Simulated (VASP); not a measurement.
Here is a VASP 6.6.1 calculation.

File POSCAR:

```
In3Sb
1.0
    4.8969391272     -0.0751813922     -0.0345111175
   -0.0751813922      4.8059213716      0.0455972522
   -0.0345111175      0.0455972522      4.7934012415
In Sb
3 1
Direct
    0.4788969500      0.5217821267      0.0252955946
    0.5199644772     -0.0153039979      0.4810802604
   -0.0029877162      0.5010716015      0.4953692145
    0.0046760719     -0.0019076515     -0.0200878749
```

Contents of INCAR.step1:

```
  PREC = Accurate
  ENCUT = 520
  ISMEAR = 0
  SIGMA = 0.1
  LREAL = False
  LASPH = True
  NELM = 80
  NBANDS = 30
  GGA = PE
  ALGO = Normal
  EDIFF = 1E-4
  LWAVE = True
  LCHARG = False
```

INCAR.step2

```
  PREC = Accurate
  ENCUT = 520
  EDIFF = 1E-6
  ISMEAR = 0
  SIGMA = 0.1
  LREAL = False
  LASPH = True
  NELM = 80
  ALGO = Normal
  ISIF = 2
  LWAVE = False
  LCHARG = False
  METAGGA = R2SCAN
  LMIXTAU = True
  NBANDS = 30
  ISTART = 1
```

File KPOINTS:

```
regular mesh
0
Gamma
  6 6 6
```

Potentials or basis: VASP PAW PBE potentials, release 64 (In_d, Sb).

Launch:

```sh
$ cat potpaw_PBE.64/In_d/POTCAR potpaw_PBE.64/Sb/POTCAR > POTCAR
$ cp INCAR.step1 INCAR
$ mpirun -np 1 vasp_std > vasp.out
$ cp INCAR.step2 INCAR
$ mpirun -np 1 vasp_std > vasp.out
```

Task: Estimate the largest force.

Result: 0.295 eV/Å.

Task: What does it give for the pressure?

Result: -0.8 GPa.

Stress tensor (GPa, compression positive):
```
-0.63  0.06  0.19
 0.06 -0.89  0.00
 0.19  0.00 -0.83
```

Caveat: the PAW data sets were made with another functional, which shifts forces and pressure a little.

Run time: the r2SCAN single point behind this (4 atoms in its input) took 7.9 min (wall time) on one MPI rank of Intel Xeon 6975P-C (Granite Rapids). The host was shared, so the time is rough.
